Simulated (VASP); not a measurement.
Crystal: K4Cl3.

```
K Cl
1.0
     5.16553    0.00000    0.00000
     0.00000    5.16553    0.00000
     0.00000    0.00000    9.82520
K Cl
4 3
Direct
  0.00000 0.50000 0.80022
  0.50000 0.00000 0.80022
  0.00000 0.50000 0.19978
  0.50000 0.00000 0.19978
  0.50000 0.00000 0.00000
  0.00000 0.50000 0.00000
  0.50000 0.50000 0.00000
```

The cell was generated, and may not be a known phase.

| Quantity | Value |
| --- | --- |
| Program | VASP 6.6.1 |
| Task | relaxation of cell and atoms |
| Functional | PBE |
| Potentials or basis | VASP PAW PBE potentials, release 64 (K_sv, Cl) |
| Cutoff | 600 eV |
| k mesh | 4 × 4 × 2 |
| Occupations | gaussian, width 0.1 eV |
| Spin | no spin polarisation |

At the start: pressure 30.2 GPa; volume 37.45 Å³/atom.

**Question.** Where does the relaxation end?

**Answer.** Over 26 steps the energy falls by 2584.1 meV/atom and the volume is 91.22 Å³/atom (+143.6 %); space group P4/mmm (No. 123, to 0.1 Å) before and after.

The path:
```
step  energy change (eV)  largest force (eV/Å)  pressure (GPa)  volume (Å³)
   1              0.0000               14.4553           30.23       262.16
   2            -11.5772                0.3322           -0.90       588.27
   3            -11.9021                0.3640           -0.78       564.38
   4            -12.1848                0.3977           -0.68       543.63
   5            -14.5832                0.6351            0.53       391.41
   6            -15.1168                0.2578            3.67       324.01
   7            -15.1468                0.3679            1.94       348.78
   8            -15.1959                0.1865            2.53       338.40
   9            -15.1964                0.1178            2.74       335.35
  10            -16.1174                0.0171            1.38       373.09
  11            -16.9256                0.1006            0.59       429.65
  12            -17.8725                0.0087            0.20       551.64
  13            -17.2961                1.1016            0.09       825.75
  14            -18.0356                0.1901            0.18       621.13
  15            -18.0432                0.2603            0.19       641.48
  16            -18.0347                0.1721           -0.21       666.93
  17            -18.0588                0.0524            0.00       652.53
  18            -18.0588                0.0565            0.00       652.30
  19            -18.0617                0.0567            0.00       653.99
  20            -18.0681                0.0598           -0.02       659.02
  21            -18.0724                0.0663           -0.05       668.89
  22            -18.0748                0.0303           -0.07       667.71
  23            -18.0764                0.0279           -0.11       665.72
  24            -18.0783                0.0220           -0.11       662.98
  25            -18.0832                0.0045           -0.07       654.77
  26            -18.0886                0.0348           -0.02       638.52
```

Final structure:
```xyz
7
Lattice="7.7940 0.0000 0.0000 0.0000 7.7940 0.0000 0.0000 0.0000 10.5113" Properties=species:S:1:pos:R:3 pbc="T T T"
K     7.7940    3.8970    7.8418
K     3.8970    0.0000    7.8418
K     0.0000    3.8970    2.6695
K     3.8970    0.0000    2.6695
Cl    3.8970    0.0000    0.0000
Cl    0.0000    3.8970    0.0000
Cl    3.8970    3.8970    0.0000
```

Caveat: the volume moved by over 15 % at a fixed basis, so the end points are rough; the relaxation moved the vacuum too, so the length across it says nothing of the material; an odd number of electrons without spin polarisation forces a metal; a magnetic or distorted state may lie lower.

The PBE cell relaxation behind this (7 atoms in its input) took 32 min (wall time) on one MPI rank of AMD EPYC 9R45 (Zen 5). Command: `mpirun -np 1 vasp_std > vasp.out`. The host was shared with other jobs.
